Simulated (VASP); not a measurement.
A run of VASP 6.6.1:

File INCAR:

```
PREC = Accurate ; ENCUT = 520
EDIFF = 1E-6 ; ISMEAR = 0
SIGMA = 0.1 ; LREAL = False
LASPH = True ; NELM = 80
ALGO = Normal ; ISIF = 2
LWAVE = False ; LCHARG = False
GGA = PE ; ISYM = 0
NBANDS = 18
```

The input KPOINTS:

```
Automatic mesh
0
Gamma
  11 11 9
```

File POSCAR:

```
Si2W
1.0
    3.2290359774      0.0000000000      0.0000000000
    0.0000000000      3.2290359774      0.0000000000
    1.6145179887     -1.6145179887      3.9336866588
Si W
2 1
Direct
    0.6654325922      0.3345674078      0.6691348157
    0.3345674078      0.6654325922      0.3308651843
    0.0000000000      0.0000000000      0.0000000000
```

Potentials or basis: VASP PAW PBE potentials, release 64 (Si, W_sv).

The run is started by

```bash
$ cat potpaw_PBE.64/Si/POTCAR potpaw_PBE.64/W_sv/POTCAR > POTCAR
$ mpirun -np 1 vasp_std > vasp.out
```

Hardware: 1 thread of Intel Xeon 8259CL, with other jobs on the host.

**Question.** Estimate the wall time of this run.

**Answer.** It took 5.3 min on 1 thread of Intel Xeon 8259CL (shared host), peak memory 0.46 GiB. Counts: scf iterations 12, k points 545.
